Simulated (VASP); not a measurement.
Set up this calculation in VASP 6.6.1, as the native input.

| Item | Value |
| --- | --- |
| Task | single point |
| Functional | r2SCAN |
| Potentials or basis | VASP PAW PBE potentials, release 64 (Zr_sv, S) |
| Cutoff | 520 eV |
| k mesh | 1 × 1 × 15 |
| Occupations | gaussian, width 0.05 eV |
| Spin | collinear spin |
| Starting moments | [1.5, 0.5] μB |
| Dipole correction | no |
| Further INCAR settings | ALGO = Normal; EDIFF = 1e-07; NBANDS = 20 |

ZrS, a wire with vacuum:

```
CELL_PARAMETERS angstrom
10.10000 0.00000 0.00000
0.00000 9.30000 0.00000
0.00000 0.00000 4.23219
ATOMIC_POSITIONS crystal
Zr 0.44762 0.50000 0.00000
S 0.55238 0.50000 0.50000
```

One way to write it, as run:

POSCAR

```
ZrS
1.0
   10.1000000000      0.0000000000      0.0000000000
    0.0000000000      9.3000000000      0.0000000000
    0.0000000000      0.0000000000      4.2321924962
Zr S
1 1
Direct
    0.4476213800      0.5000000000      0.0000000000
    0.5523786200      0.5000000000      0.5000000000
```

INCAR.step1

```
PREC = Accurate
ENCUT = 520
ISMEAR = 0
SIGMA = 0.05
LREAL = F
LASPH = T
NELM = 150
ISPIN = 2
MAGMOM = 1.5 0.5
LMAXMIX = 4
NBANDS = 20
GGA = PE
ALGO = Normal
EDIFF = 1E-4
LWAVE = T
LCHARG = F
```

INCAR.step2

```
PREC = Accurate
ENCUT = 520
EDIFF = 1E-7
ISMEAR = 0
SIGMA = 0.05
LREAL = F
LASPH = T
NELM = 150
ALGO = Normal
ISIF = 2
LWAVE = F
LCHARG = F
ISPIN = 2
MAGMOM = 1.5 0.5
LORBIT = 11
LMAXMIX = 4
METAGGA = R2SCAN
LMIXTAU = T
NBANDS = 20
ISTART = 1
```

KPOINTS

```
Automatic mesh
0
Gamma
  1 1 15
```

Potentials or basis: VASP PAW PBE potentials, release 64 (Zr_sv, S).

Command:

```bash
$ cat potpaw_PBE.64/Zr_sv/POTCAR potpaw_PBE.64/S/POTCAR > POTCAR
$ cp INCAR.step1 INCAR
$ mpirun -np 1 vasp_std > vasp.out
$ cp INCAR.step2 INCAR
$ mpirun -np 1 vasp_std > vasp.out
```

It gave:

```yaml
Largest_force: 0.336 eV/Å
Band_gap_on_the_k_mesh: 0.60 eV (least direct gap 0.87 eV)
Net_moment: 2.00 μB per cell
Site_moments: Zr +1.10; S -0.07 μB
Valence_electrons_inside_the_program's_atomic_spheres: Zr 9.78; S 3.81
```

Caveat: the PAW data sets were made with another functional, which shifts forces and pressure a little.

Wall time 34 min on 1 thread of Intel Xeon 8259CL, on a shared host, peak memory 0.71 GiB.
